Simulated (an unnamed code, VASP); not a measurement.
One calculation of OsSe, two programs

The input INCAR:

```
ALGO = Normal
EDIFF = 1E-7
ENCUT = 520
GGA = PE
ISIF = 2
ISMEAR = 0
ISPIN = 2
LASPH = True
LCHARG = True
LELF = True
LMAXMIX = 4
LORBIT = 11
LREAL = False
LVHAR = True
LWAVE = False
MAGMOM = 0.05 0
NBANDS = 18
NELM = 150
PREC = Accurate
SIGMA = 0.05
```

The input KPOINTS:

```
k-points
0
Gamma
  10 10 10
```

POSCAR

```
OsSe
1.0
    0.0000000000      2.8435623173      2.8435623173
    2.8435623173      0.0000000000      2.8435623173
    2.8435623173      2.8435623173      0.0000000000
Os Se
1 1
Direct
    0.0000000000      0.0000000000      0.0000000000
    0.2500000000      0.2500000000      0.2500000000
```

Input for the unnamed code:

```yaml
crystal:
  lattice:
    - [0.0, 2.8435623173, 2.8435623173]
    - [2.8435623173, 0.0, 2.8435623173]
    - [2.8435623173, 2.8435623173, 0.0]
  atoms:
    - { symbol: Os, position: [0.0, 0.0, 0.0], spin: 0.05 }
    - { symbol: Se, position: [0.25, 0.25, 0.25] }
basis:
  ecutwfc: 420
  ecutrho_ratio: 4
kpoints:
  mp_grid: { grid: [10, 10, 10] }
hamiltonian:
  xc: pbe
scf:
  occupations: { method: gaussian, width: 0.05 }
output:
  forces: true
  stress: true
  eigenvalues: true
  populations: true
magnetization:
  spin_polarized: true
```

Alike in both runs: task single point; functional PBE; k mesh 10 × 10 × 10; occupations gaussian, width 0.05 eV; collinear spin.

|  | VASP | unnamed code |
| --- | --- | --- |
| version | VASP 6.6.1 | unnamed code |
| potentials or method | VASP PAW PBE potentials, release 64 (Os, Se) | scalar-relativistic, plane waves, PAW |
| plane-wave cutoff (eV) | 520 | 420 |
| valence electrons in the cell | 14 | 32 |

|  | VASP | unnamed code | unnamed code less VASP |
| --- | --- | --- | --- |
| gap on the k mesh at the Fermi level (eV) | none | none | - |
| pressure (GPa) | -10.3 | -10.6 | -0.28 |
| net moment per atom (μB) | 0.00 | 0.00 | 0.000 |

A gap of «none» marks a metal or a gap that the smearing closes. VASP's potentials hold 14 valence electrons a cell and the unnamed code's 32, so a difference there can come from the potentials and not from the codes. The unnamed code's warnings: seeded moment not kept.

Neither program's run includes spin-orbit coupling.

Cost of the runs:

- unnamed code: 2.6 s of wall time on 2 threads of an AMD EPYC 9R45 (Zen 5), started by `dft run input.yaml --threads 2 --pin off --max-ram 2662MiB --backend cpu --events-out ev --progress --plain --runs-dir out`.

Each run was timed once on a host shared with other jobs, which can slow it. A run may also have computed things that aren't shown. The unnamed code was a development build. These times show the scale of the cost.
